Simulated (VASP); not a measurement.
# Zr (P6_3/mmc) in VASP: electric field gradients with r2SCAN

Aim: the electric field gradients of Zr with r2SCAN.

Everything below comes from runs of VASP 6.6.1. Logs are shortened: lines on timing, memory, paths and dates and some standing lists are left out, and cuts for length are marked.

## (1) The cell of the first run

Symmetry: P6_3/mmc, No. 194, hexagonal system. Conventional cell: a = 3.232 Å, b = 3.232 Å, c = 5.147 Å, α = 90.00°, β = 90.00°, γ = 120.00°. Within 4.2 Å of Zr (site symmetry -6m2) lie 12 Zr at 3.18 to 3.23 Å.

## (2) Electric field gradients, r2SCAN

Contents of POSCAR:

```
Zr
1.0
    3.2320000000      0.0000000000      0.0000000000
   -1.6160000000      2.7989941050      0.0000000000
    0.0000000000      0.0000000000      5.1470000000
Zr
2
Direct
    0.3333333333      0.6666666667      0.2500000000
    0.6666666667      0.3333333333      0.7500000000
```

Contents of INCAR.step1:

```
SYSTEM = Zr
  ALGO = Normal
  EDIFF = 1E-5
  ENCUT = 440
  GGA = PE
  GGA_COMPAT = .FALSE.
  ISMEAR = -1
  LASPH = .TRUE.
  LCHARG = .FALSE.
  LREAL = .FALSE.
  LWAVE = .TRUE.
  NBANDS = 19
  NELM = 120
  PREC = Accurate
  SIGMA = 0.05
```

Contents of INCAR.step2:

```
SYSTEM = Zr
  ALGO = Normal
  EDIFF = 1E-8
  ENCUT = 440
  GGA_COMPAT = .FALSE.
  ISIF = 2
  ISMEAR = -1
  ISTART = 1
  LASPH = .TRUE.
  LCHARG = .FALSE.
  LEFG = .TRUE.
  LMIXTAU = .TRUE.
  LREAL = .FALSE.
  LWAVE = .FALSE.
  METAGGA = R2SCAN
  NBANDS = 19
  NELM = 120
  PREC = Accurate
  SIGMA = 0.05
```

Contents of KPOINTS:

```
k-points
0
G
  12 12 7
  0 0 0
```

Potentials or basis: VASP PAW PBE potentials, release 64 (Zr_sv).

Launch:

```bash
$ cat potpaw_PBE.64/Zr_sv/POTCAR > POTCAR
$ cp INCAR.step1 INCAR
$ mpirun -np 1 vasp_std > vasp.out
$ cp INCAR.step2 INCAR
$ mpirun -np 1 vasp_std > vasp.out
```

OUTCAR:

```text
SYSTEM = Zr
   EDIFF = 1E-8
   ENCUT = 440
   ISIF = 2
   ISMEAR = -1
   ISTART = 1
   LASPH = .TRUE.
   LREAL = .FALSE.
   METAGGA = R2SCAN
   NELM = 120
   PREC = Accurate

 ion  position               nearest neighbor table
   1  0.333  0.667  0.250-   2 3.18   2 3.18   2 3.18   2 3.18   2 3.18   2 3.18
   2  0.667  0.333  0.750-   1 3.18   1 3.18   1 3.18   1 3.18   1 3.18   1 3.18

  LATTYP: Found a hexagonal cell.
 ALAT       =     3.2320000000
 C/A-ratio  =     1.5925123762

  Lattice vectors:

 A1 = (   3.2320000000,   0.0000000000,   0.0000000000)
 A2 = (  -1.6160000000,   2.7989941050,   0.0000000000)
 A3 = (   0.0000000000,   0.0000000000,   5.1470000000)

Analysis of symmetry for initial positions (statically):
=====================================================================
 Subroutine PRICEL returns:
 Original cell was already a primitive cell.

 Routine SETGRP: Setting up the symmetry group for a
 hexagonal supercell.

 Subroutine GETGRP returns: Found 24 space group operations
 (whereof 12 operations were pure point group operations)
 out of a pool of 24 trial point group operations.

The static configuration has the point symmetry D_3d.
 The point group associated with its full space group is D_6h.

Analysis of symmetry for dynamics (positions and initial velocities):
=====================================================================
 Subroutine PRICEL returns:
 Original cell was already a primitive cell.

 Routine SETGRP: Setting up the symmetry group for a
 hexagonal supercell.

 Subroutine GETGRP returns: Found 24 space group operations
 (whereof 12 operations were pure point group operations)
 out of a pool of 24 trial point group operations.

The dynamic configuration has the point symmetry D_3d.
 The point group associated with its full space group is D_6h.

 Subroutine INISYM returns: Found 24 space group operations
 (whereof 12 operations are pure point group operations),
 and found     1 'primitive' translations

----------------------------------------------------------------------------------------

                                     Primitive cell

  volume of cell :      46.5616

[... 122 lines left out ...]
 maximum number of plane-waves:      1002
 NGX is ok and might be reduce to    24

 number of electron      24.0000000 magnetization

 Free energy of the ion-electron system (eV)
  ---------------------------------------------------
  ext. energy  EPLUGINS =         0.00000000
  ---------------------------------------------------
  free energy    TOTEN  =       -45.50636984 eV

  energy without entropy =      -45.49031001  energy(sigma->0) =      -45.49833993

 E-fermi :   9.0490     XC(G=0): -11.9507

 val. band max:        9.0341695851   @ k =   0.3333   0.2500   0.2857
 cond. band min:       9.0516378042   @ k =   0.3333   0.2500   0.4286
 fundamental gap:      0.0174682191
 Fermi energy:         9.0490381765

 k-point     1 :       0.0000    0.0000    0.0000
  band No.  band energies     occupation
      1     -41.5144      2.00000
      2     -41.3475      2.00000
      3     -19.3738      2.00000
      4     -18.4546      2.00000
      5     -18.4546      2.00000
      6     -18.3143      2.00000
[... 505 lines left out ...]
      6     -18.6108      2.00000
[... 11 lines left out ...]
     18      13.0454      0.00000
     19      14.4382      0.00000

 [... further k-points ...]

------------------------ aborting loop because EDIFF is reached ----------------------------------------

  FORCE on cell =-STRESS in cart. coord.  units (eV):
  Direction    XX          YY          ZZ          XY          YZ          ZX
  --------------------------------------------------------------------------------------
  -------------------------------------------------------------------------------------
  Total        0.2886362      0.2886362      0.2382300      0.0000000      0.0000000      0.0000000
  in kB        9.9319362      9.9319362      8.1974626      0.0000000      0.0000000      0.0000000
  external PRESSURE =       9.3537784 kB  Pullay stress =       0.0000000 kB

 VOLUME and BASIS-vectors are now :
 -----------------------------------------------------------------------------
  energy-cutoff  :      440.00
  volume of cell :       46.56
      direct lattice vectors                 reciprocal lattice vectors
     3.232000000  0.000000000  0.000000000     0.309405941  0.178635603  0.000000000
    -1.616000000  2.798994105  0.000000000     0.000000000  0.357271206  0.000000000
     0.000000000  0.000000000  5.147000000     0.000000000  0.000000000  0.194287935

 POSITION                                       TOTAL-FORCE (eV/Angst)
 -----------------------------------------------------------------------------------
     -0.00000      1.86600      1.28675        -0.000000      0.000000      0.000000
      1.61600      0.93300      3.86025         0.000000     -0.000000      0.000000
 -----------------------------------------------------------------------------------
    total drift:                               -0.000000      0.000000     -0.000000

  FREE ENERGIE OF THE ION-ELECTRON SYSTEM (eV)
  ---------------------------------------------------
  free  energy   TOTEN  =       -45.5063698421 eV

  energy  without entropy=      -45.4903100122  energy(sigma->0) =      -45.49833993

 Electric field gradients (V/A^2)
---------------------------------------------------------------------
 ion       V_xx      V_yy      V_zz      V_xy      V_xz      V_yz
---------------------------------------------------------------------
   1     -21.746   -21.746    43.492     0.000     0.000    -0.000
   2     -21.746   -21.746    43.492     0.000    -0.000     0.000
---------------------------------------------------------------------

 Electric field gradients after diagonalization (V/A^2)
 (convention: |V_zz| > |V_xx| > |V_yy|)
----------------------------------------------------------------------
 ion       V_xx      V_yy      V_zz     asymmetry (V_yy - V_xx)/ V_zz
----------------------------------------------------------------------
   1     -21.746   -21.746    43.492       0.000
   2     -21.746   -21.746    43.492       0.000
----------------------------------------------------------------------

           NMR quadrupolar parameters

 Cq : quadrupolar parameter    Cq=e*Q*V_zz/h
 eta: asymmetry parameters     (V_yy - V_xx)/ V_zz
 Q  : nuclear electric quadrupole moment in mb (millibarn)
----------------------------------------------------------------------
 ion       Cq(MHz)       eta       Q (mb)
----------------------------------------------------------------------
   1       0.105       0.000       1.000
   2       0.105       0.000       1.000
----------------------------------------------------------------------
```

OSZICAR.step1:

```text
N       E                     dE             d eps       ncg     rms          rms(c)
DAV:   1     0.187585576259E+03    0.18759E+03   -0.12252E+04  2896   0.111E+03
DAV:   2    -0.295188279056E+01   -0.19054E+03   -0.18710E+03  3366   0.342E+02
DAV:   3    -0.174047059318E+02   -0.14453E+02   -0.14343E+02  5188   0.647E+01
DAV:   4    -0.177462569902E+02   -0.34155E+00   -0.34110E+00  3417   0.106E+01
DAV:   5    -0.177570296931E+02   -0.10773E-01   -0.10771E-01  4277   0.128E+00    0.143E+01
DAV:   6    -0.171570031109E+02    0.60003E+00   -0.93392E-01  3131   0.731E+00    0.562E+00
DAV:   7    -0.170399828247E+02    0.11702E+00   -0.59643E-01  4106   0.511E+00    0.113E+00
DAV:   8    -0.170460937532E+02   -0.61109E-02   -0.39582E-02  3739   0.146E+00    0.246E-01
DAV:   9    -0.170462359563E+02   -0.14220E-03   -0.14857E-03  3778   0.334E-01    0.323E-02
DAV:  10    -0.170461965247E+02    0.39432E-04   -0.38257E-05  3183   0.360E-02    0.222E-02
DAV:  11    -0.170461982985E+02   -0.17738E-05   -0.91365E-06  1797   0.339E-02
   1 F= -.17046198E+02 E0= -.17036676E+02  d E =-.190442E-01
```

It took 2.2 min on 1 thread of Intel Xeon 8481C, shared host; peak memory 0.19 GiB.

What came out:

- Free energy: -45.5064 eV
- Pressure: 0.9 GPa
- Band gap on the k mesh: zero (bands 12 and 13 overlap by 1.24 eV)
- Largest electric field gradient by atom: Zr +43.5 V/Å²

Electric field gradients, principal values (V/Å²):
```tsv
atom	least	middle	greatest (by size)
1 Zr	-21.746	-21.746	43.492
2 Zr	-21.746	-21.746	43.492
```

Caveat: without QUAD_EFG the Cq values of the log hold for a quadrupole moment of 1 mb, not for the nuclei; the PAW data sets were made with another functional, which shifts forces and pressure a little.
